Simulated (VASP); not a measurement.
A run of VASP 6.6.1:

File INCAR:

```
ALGO = Normal ; EDIFF = 1E-6
ENCUT = 520 ; GGA = PE
ISIF = 2 ; ISMEAR = 0
LASPH = T ; LCHARG = F
LREAL = F ; LWAVE = F
NBANDS = 46 ; NELM = 100
PREC = Accurate ; SIGMA = 0.05
```

Contents of KPOINTS:

```
k-points
0
Gamma
  4 4 8
```

POSCAR

```
Zn4HO4
1.0
    5.6098780345      0.0000000000      0.0000000000
    0.0000000000      5.6098780345      0.0000000000
    0.0000000000      0.0000000000      3.2790255992
Zn O H
4 4 1
Direct
    0.1816262562      0.1816262562      0.5000000000
    0.8183737438      0.8183737438      0.5000000000
    0.6816262562      0.3183737438      0.0000000000
    0.3183737438      0.6816262562      0.0000000000
    0.8184651117      0.1815348883      0.5000000000
    0.1815348883      0.8184651117      0.5000000000
    0.6815348883      0.6815348883      0.0000000000
    0.3184651117      0.3184651117      0.0000000000
    0.9999176225      0.4433737438      0.2500000000
```

Potentials or basis: VASP PAW PBE potentials, release 64 (Zn, O, H).

The run is started by

```sh
$ cat potpaw_PBE.64/Zn/POTCAR potpaw_PBE.64/O/POTCAR potpaw_PBE.64/H/POTCAR > POTCAR
$ mpirun -np 1 vasp_std > vasp.out
```

Hardware: 1 thread of Intel(R) Xeon(R) 6975P-C (Granite Rapids), with other jobs on the host.

How long does it take, and how much memory?

Wall time 2.9 min on 1 thread of Intel(R) Xeon(R) 6975P-C (Granite Rapids) (shared host), peak memory 0.36 GiB. Counts: scf iterations 16, k points 68.
